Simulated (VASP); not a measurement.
A run of VASP 6.6.1:

File INCAR:

```
PREC     = Accurate       # precision mode
ENCUT    = 600            # plane-wave cutoff, eV
EDIFF    = 1E-6           # SCF threshold, eV
ISMEAR   = 0              # smearing method
SIGMA    = 0.2            # smearing width, eV
LREAL    = F              # projectors in reciprocal space
LASPH    = T              # aspherical terms in the spheres
NELM     = 200            # most SCF steps
ALGO     = Normal         # electronic algorithm
ISIF     = 2              # what is computed and relaxed
LWAVE    = F              # write WAVECAR
LCHARG   = F              # write CHGCAR
ISPIN    = 2              # spin polarisation
MAGMOM   = 3 0 0 0 0 0    # initial moments
LORBIT   = 11             # projections on sites
LMAXMIX  = 4              # l up to which the mixer works
GGA      = PE             # functional
NBANDS   = 22             # bands
GGA_COMPAT= F
```

Contents of KPOINTS:

```
Automatic mesh
0
Gamma
  4 4 4
```

Contents of POSCAR:

```
CoSbH4
1.0
    0.0000000000      2.9221821083      2.9221821083
    2.9221821083      0.0000000000      2.9221821083
    2.9221821083      2.9221821083      0.0000000000
Co Sb H
1 1 4
Direct
    0.7500000000      0.7500000000      0.7500000000
    0.0000000000      0.0000000000      0.0000000000
    0.4178042939      0.7465871182      0.4178042939
    0.4178042939      0.4178042939      0.4178042939
    0.7465871182      0.4178042939      0.4178042939
    0.4178042939      0.4178042939      0.7465871182
```

Potentials or basis: VASP PAW PBE potentials, release 64 (Co, Sb, H).

Launch:

```bash
$ cat potpaw_PBE.64/Co/POTCAR potpaw_PBE.64/Sb/POTCAR potpaw_PBE.64/H/POTCAR > POTCAR
$ mpirun -np 1 vasp_std > vasp.out
```

Hardware: 1 thread of Intel Xeon 8481C, with other jobs on the host.

Problem. How long does it take, and how much memory?

Solution. Wall time 32 s on 1 thread of Intel Xeon 8481C, on a shared host, peak memory 0.24 GiB. Counts: scf iterations 16, k points 8.
